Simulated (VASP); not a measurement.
# LaB4 (P1) in VASP: single point with PBE

Aim: the single point of LaB4 with PBE.

Everything below comes from runs of VASP 6.6.1. Logs are shortened: lines on timing, memory, paths and dates and some standing lists are left out, and cuts for length are marked.

## (1) The cell of the first run

The typed cell holds 10 atoms: a = 3.313 Å, b = 5.651 Å, c = 6.438 Å, α = 109.11°, β = 90.18°, γ = 95.72°.

## (2) Single point, PBE

File INCAR:

```
  PREC = Accurate
  ENCUT = 500
  EDIFF = 1E-6
  ISMEAR = 0
  SIGMA = 0.1
  LREAL = F
  LASPH = T
  NELM = 200
  ALGO = Normal
  ISIF = 2
  LWAVE = F
  LCHARG = T
  GGA = PE
  LELF = T
  LVHAR = T
  NBANDS = 34
  GGA_COMPAT = F
  LMAXMIX = 6
```

File KPOINTS:

```
regular mesh
0
Gamma
  6 4 4
```

File POSCAR:

```
LaB4
1.0
    3.3126759993      0.0000000000      0.0000000000
   -0.5627701585      5.6226759268      0.0000000000
   -0.0198158051     -2.1200857616      6.0791352100
La B
2 8
Direct
    0.9359481858      0.4528187851      0.0859046756
    0.3532031393      0.5369390612      0.5885165183
    0.9616432607      0.8751359927      0.4832441914
    0.4505820237      0.9957581698      0.9324060608
    0.8429354284      0.0359745061      0.2746430803
    0.3431727700      0.1060822288      0.7120467758
    0.3342047650      0.1344599173      0.2143268196
    0.8532271405      0.9666364119      0.7627578477
    0.9621427917      0.9115776989      0.0061118837
    0.4629404949      0.9846172284      0.4400421470
```

Potentials or basis: VASP PAW PBE potentials, release 64 (La, B).

Started as:

```bash
$ cat potpaw_PBE.64/La/POTCAR potpaw_PBE.64/B/POTCAR > POTCAR
$ mpirun -np 1 vasp_std > vasp.out
```

OUTCAR:

```text
PREC = Accurate
   ENCUT = 500
   EDIFF = 1E-6
   ISMEAR = 0
   LREAL = F
   LASPH = T
   NELM = 200
   ISIF = 2
   GGA = PE

 ion  position               nearest neighbor table
   1  0.936  0.453  0.086-   7 2.66   4 2.78   9 2.80   8 2.84   7 2.86   3 2.86   2 3.38   2 3.64

   2  0.353  0.537  0.589-   3 2.67   8 2.70   7 2.71   4 2.79   6 2.80   3 2.87   1 3.38   1 3.64

   3  0.962  0.875  0.483-   8 1.75  10 1.77  10 1.87   5 1.91   6 1.97   2 2.67   1 2.86   2 2.87

   4  0.451  0.996  0.932-   8 1.71   9 1.75   6 1.77   7 1.79   9 1.90   1 2.78   2 2.79
   5  0.843  0.036  0.275-   9 1.70  10 1.71   7 1.75   7 1.90   3 1.91
   6  0.343  0.106  0.712-  10 1.72   4 1.77   8 1.81   3 1.97   8 2.00   2 2.80
   7  0.334  0.134  0.214-   5 1.75   4 1.79   9 1.86   5 1.90  10 1.97   1 2.66   2 2.71   1 2.86

   8  0.853  0.967  0.763-   4 1.71   9 1.74   3 1.75   6 1.81   6 2.00   2 2.70   1 2.84
   9  0.962  0.912  0.006-   5 1.70   8 1.74   4 1.75   7 1.86   4 1.90   1 2.80
  10  0.463  0.985  0.440-   5 1.71   6 1.72   3 1.77   3 1.87   7 1.97

  LATTYP: Found a triclinic cell.
 ALAT       =     6.2591106965
 B/A-ratio  =     0.5292566564
 C/A-ratio  =     1.0286202968
 COS(alpha) =     0.0030778255
 COS(beta)  =     0.2971644573
 COS(gamma) =     0.4393444970

  Lattice vectors:

 A1 = (   2.7499058408,   5.6226759268,   0.0000000000)
 A2 = (   3.3126759993,   0.0000000000,   0.0000000000)
 A3 = (   0.0198158051,   2.1200857616,  -6.0791352100)

Analysis of symmetry for initial positions (statically):
=====================================================================
 Subroutine PRICEL returns:
 Original cell was already a primitive cell.

 Routine SETGRP: Setting up the symmetry group for a
 triclinic supercell.

 Subroutine GETGRP returns: Found  1 space group operations
 (whereof  1 operations were pure point group operations)
 out of a pool of  2 trial point group operations.

The static configuration has the point symmetry C_1 .

Analysis of symmetry for dynamics (positions and initial velocities):
=====================================================================
 Subroutine PRICEL returns:
 Original cell was already a primitive cell.

 Routine SETGRP: Setting up the symmetry group for a
 triclinic supercell.

 Subroutine GETGRP returns: Found  1 space group operations
 (whereof  1 operations were pure point group operations)
 out of a pool of  2 trial point group operations.

The dynamic configuration has the point symmetry C_1 .

 Subroutine INISYM returns: Found  1 space group operations
 (whereof  1 operations are pure point group operations),
 and found     1 'primitive' translations

----------------------------------------------------------------------------------------

                                     Primitive cell

  volume of cell :     113.2306

  direct lattice vectors                    reciprocal lattice vectors
     3.312675999  0.000000000  0.000000000     0.301870753  0.030214057  0.011521080
    -0.562770159  5.622675927  0.000000000     0.000000000  0.177851260  0.062025257
    -0.019815805 -2.120085762  6.079135210     0.000000000  0.000000000  0.164497081

  length of vectors
     3.312675999  5.650769402  6.438248302     0.303597721  0.188356586  0.164497081

  position of ions in fractional coordinates (direct lattice)
     0.935948186  0.452818785  0.085904676
     0.353203139  0.536939061  0.588516518
     0.961643261  0.875135993  0.483244191
     0.450582024  0.995758170  0.932406061
     0.842935428  0.035974506  0.274643080
     0.343172770  0.106082229  0.712046776
     0.334204765  0.134459917  0.214326820
     0.853227141  0.966636412  0.762757848
     0.962142792  0.911577699  0.006111884
     0.462940495  0.984617228  0.440042147

  ion indices of the primitive-cell ions
   primitive index   ion index
                 1           1
                 2           2
                 3           3
                 4           4
                 5           5
                 6           6
                 7           7
                 8           8
                 9           9
                10          10

----------------------------------------------------------------------------------------

 KPOINTS: regular mesh

Automatic generation of k-mesh.
 Grid dimensions read from file:
 generate k-points for:    6    4    4

 Generating k-lattice:

  Cartesian coordinates                     Fractional coordinates (reciprocal lattice)
     0.050311792  0.005035676  0.001920180     0.166666667  0.000000000  0.000000000
     0.000000000  0.044462815  0.015506314     0.000000000  0.250000000  0.000000000
     0.000000000  0.000000000  0.041124270     0.000000000  0.000000000  0.250000000

  Length of vectors
     0.050599620  0.047089146  0.041124270

  Shift w.r.t. Gamma in fractional coordinates (k-lattice)
     0.000000000  0.000000000  0.000000000

 Subroutine IBZKPT returns following result:
 ===========================================

 Found     52 irreducible k-points:

 Following reciprocal coordinates:
            Coordinates               Weight
  0.000000  0.000000  0.000000      1.000000
  0.166667  0.000000  0.000000      2.000000
  0.333333  0.000000  0.000000      2.000000
  0.500000  0.000000  0.000000      1.000000
  0.000000  0.250000  0.000000      2.000000
  0.166667  0.250000  0.000000      2.000000
[... 16 lines left out ...]
  0.333333  0.250000  0.250000      2.000000
  0.500000  0.250000  0.250000      2.000000
 [... further k-points ...]
   k-points           NKPTS =     52   k-points in BZ     NKDIM =     52   number of bands    NBANDS=     34
   number of dos      NEDOS =    301   number of ions     NIONS =     10
   total plane-waves  NPLWV =  48384
   dimension x,y,z NGX =    24 NGY =   42 NGZ =   48
   dimension x,y,z NGXF=    48 NGYF=   84 NGZF=   96
   ions per type =               2   8
   NGX,Y,Z   is equivalent  to a cutoff of  12.04, 12.36, 12.39 a.u.
   NGXF,Y,Z  is equivalent  to a cutoff of  24.09, 24.71, 24.79 a.u.
 SYSTEM =  unknown system
   PREC   = accura    normal or accurate (medium, high low for compatibility)
   ISTART =      0    job   : 0-new  1-cont  2-samecut
   ICHARG =      2    charge: 1-file 2-atom 10-const
   ISPIN  =      1    spin polarized calculation?
   LNONCOLLINEAR =      F non collinear calculations
   LSORBIT =      F    spin-orbit coupling
   LASPH  =      T    aspherical Exc in radial PAW
   ENCUT  =  500.0 eV  36.75 Ry    6.06 a.u.   6.04 10.30 11.74*2*pi/ulx,y,z
   NELM   =    200;   NELMIN=  2; NELMDL= -5     # of ELM steps
   EDIFF  = 0.1E-05   stopping-criterion for ELM
   LREAL  =      F    real-space projection
   EDIFFG = 0.1E-04   stopping-criterion for IOM
   NSW    =      0    number of steps for IOM
   IBRION =     -1    ionic relax: 0-MD 1-quasi-New 2-CG
   NFREE  =      0    steps in history (QN), initial steepest desc. (CG)
   ISIF   =      2    stress and relaxation
   ISYM   =      2    0-nonsym 1-usesym 2-fastsym
   POTIM  = 0.5000    time-step for ionic-motion
   TEBEG  =    0.0;   TEEND  =   0.0 temperature during run
   PSTRESS=    0.0 pullay stress
   NELECT =      46.0000    total number of electrons
   NUPDOWN=      -1.0000    fix difference up-down
   EMIN   =  10.00;   EMAX   =-10.00  energy-range for DOS
   EFERMI =   0.00;   METHOD = LEGACY
   ISMEAR =     0;   SIGMA  =   0.10  broadening in eV -4-tet -1-fermi 0-gaus
   EFERMI_NEDOS =   21; number of points for ismear=-14 and -15
   IALGO  =     38    algorithm
   IMIX   =      4    mixing-type and parameters
     AMIX     =   0.40;   BMIX     =  1.00
     AMIX_MAG =   1.60;   BMIX_MAG =  1.00
  volume/ion in A,a.u.               =      11.32        76.41
  Fermi-wavevector in a.u.,A,eV,Ry     =   1.212475  2.291246 20.001869  1.470096
  Thomas-Fermi vector in A             =   2.347958
   LORBIT       =      0    0 simple, 1 ext, 2 COOP (PROOUT), +10 PAW based schemes
   GGA     = PE    functional components
   LHFCALC =     F    Hartree Fock is set to
   AEXX    =    0.0000 exact exchange contribution
   IVDW    =     0    specifies the selected vdW correction
   LEPSILON=     F    determine dielectric tensor
   LRPA    =     F    only Hartree local field effects (RPA)
 non-spin polarized calculation
 Gauss-broadening in eV      SIGMA  =   0.10
  energy-cutoff  :      500.00
  volume of cell :      113.23
 maximum number of plane-waves:      2900
   NGX = 13   NGY = 21   NGZ = 23

 number of electron      46.0000001 magnetization

 Free energy of the ion-electron system (eV)
  ---------------------------------------------------
  ext. energy  EPLUGINS =         0.00000000
  ---------------------------------------------------
  free energy    TOTEN  =       -63.28893376 eV

  energy without entropy =      -63.27811973  energy(sigma->0) =      -63.28352674

 E-fermi :   9.1496     XC(G=0): -11.2732

 val. band max:        9.1321636409   @ k =   0.1667   0.0000   0.5000
 cond. band min:       9.1571979061   @ k =   0.1667   0.5000   0.2500
 fundamental gap:      0.0250342652
 Fermi energy:         9.1495950410

 k-point     1 :       0.0000    0.0000    0.0000
  band No.  band energies     occupation
      1     -23.4346      2.00000
      2     -23.2029      2.00000
      3      -8.1424      2.00000
      4      -7.7808      2.00000
      5      -7.6875      2.00000
      6      -6.4368      2.00000
[... 26 lines left out ...]
     33      11.7464      0.00000
     34      11.7902      0.00000

 k-point     2 :       0.1667    0.0000    0.0000
  band No.  band energies     occupation
      1     -23.3622      2.00000
      2     -23.1501      2.00000
      3      -7.9956      2.00000
      4      -7.6921      2.00000
      5      -7.5671      2.00000
      6      -6.9012      2.00000
[... 26 lines left out ...]
     33      11.6572      0.00000
     34      11.7450      0.00000
[... 775 lines left out ...]
     33      11.8055      0.00000
     34      11.8435      0.00000

 k-point    24 :       0.5000    0.2500    0.2500
  band No.  band energies     occupation
      1     -23.1131      2.00000
      2     -23.0054      2.00000
      3      -8.3994      2.00000
      4      -8.3120      2.00000
      5      -7.3818      2.00000
      6      -7.2747      2.00000
[... 26 lines left out ...]
     33      11.8782      0.00000
     34      11.9309      0.00000

 [... further k-points ...]

------------------------ aborting loop because EDIFF is reached ----------------------------------------

  FORCE on cell =-STRESS in cart. coord.  units (eV):
  Direction    XX          YY          ZZ          XY          YZ          ZX
  --------------------------------------------------------------------------------------
  -------------------------------------------------------------------------------------
  Total       -0.9406343      1.6843032      2.4984403     -0.1334679     -0.0552712      0.2330203
  in kB      -13.3096794     23.8323593     35.3521429     -1.8885284     -0.7820698      3.2971641
  external PRESSURE =      15.2916076 kB  Pullay stress =       0.0000000 kB

 VOLUME and BASIS-vectors are now :
 -----------------------------------------------------------------------------
  energy-cutoff  :      500.00
  volume of cell :      113.23
      direct lattice vectors                 reciprocal lattice vectors
     3.312675999  0.000000000  0.000000000     0.301870753  0.030214057  0.011521080
    -0.562770159  5.622675927  0.000000000     0.000000000  0.177851260  0.062025257
    -0.019815805 -2.120085762  6.079135210     0.000000000  0.000000000  0.164497081

 POSITION                                       TOTAL-FORCE (eV/Angst)
 -----------------------------------------------------------------------------------
      2.84396      2.36393      0.52223        -0.186652      0.077138     -0.284371
      0.85621      1.77133      3.57767         0.043671     -0.161259      0.449730
      2.68354      3.89609      2.93771         0.085289     -0.181735      0.068354
      0.91377      3.62204      5.66822        -0.035595      0.283360      0.548035
      2.76668     -0.37999      1.66959        -0.223031     -0.234670      0.149223
      1.06301     -0.91313      4.32863        -0.210018     -0.014243      0.179106
      1.02720      0.30163      1.30292         0.358756      0.075174      0.019892
      2.26736      3.81797      4.63691        -0.070974      0.674372     -0.087890
      2.67414      5.11255      0.03715         0.315118     -0.612976     -0.617193
      0.97074      4.60326      2.67508        -0.076565      0.094839     -0.424885
 -----------------------------------------------------------------------------------
    total drift:                               -0.000727      0.001259      0.001427

  FREE ENERGIE OF THE ION-ELECTRON SYSTEM (eV)
  ---------------------------------------------------
  free  energy   TOTEN  =       -63.2889337617 eV

  energy  without entropy=      -63.2781197258  energy(sigma->0) =      -63.28352674
```

It took 3.5 min on 1 thread of Intel Xeon 8481C, shared host; peak memory 0.33 GiB.

What came out:

| Quantity | Value |
| --- | --- |
| Free energy | -63.2889 eV |
| Pressure | 1.5 GPa |
| Largest force | 0.925 eV/Å |
| Band gap on the k mesh | zero (bands 23 and 24 overlap by 0.41 eV) |

Forces on the atoms (eV/Å):
```
La  -0.187  0.077 -0.284
La   0.044 -0.161  0.450
B    0.085 -0.182  0.068
B   -0.036  0.283  0.548
B   -0.223 -0.235  0.149
B   -0.210 -0.014  0.179
B    0.359  0.075  0.020
B   -0.071  0.674 -0.088
B    0.315 -0.613 -0.617
B   -0.077  0.095 -0.425
```

Levels at points of the mesh, in eV from the Fermi level:
```tsv
k point	band 19	band 20	band 21	band 22	band 23	band 24	band 25	band 26	band 27	band 28
(0.00, 0.00, 0.00)	-3.44	-2.84	-2.67	-1.61	-0.32	-0.11	0.37	1.08	1.21	1.67
(0.50, 0.00, 0.00)	-3.24	-2.71	-2.47	-2.26	-0.43	0.35	1.05	1.30	1.61	1.67
(0.00, 0.50, 0.00)	-3.40	-2.98	-2.09	-1.26	-0.31	0.17	0.34	1.22	1.26	1.50
(0.50, 0.50, 0.00)	-3.67	-2.99	-2.68	-2.26	0.15	0.26	1.09	1.31	1.42	1.61
(0.00, 0.00, 0.50)	-2.46	-2.21	-1.96	-1.01	-0.04	0.07	0.61	1.19	1.42	1.63
(0.50, 0.00, 0.50)	-3.31	-2.94	-2.52	-2.38	-0.03	0.62	1.90	2.10	2.17	2.21
(0.00, 0.50, 0.50)	-3.28	-2.84	-1.82	-1.22	-0.42	0.37	0.66	1.20	1.51	1.68
(0.50, 0.50, 0.50)	-3.72	-3.56	-2.39	-1.13	-0.65	0.04	0.55	0.78	1.22	1.94
```

Caveat: spin-orbit coupling is left out, which moves the levels of the heavy elements.

The gap in the log of VASP goes by the Fermi energy; the results here count the filled bands.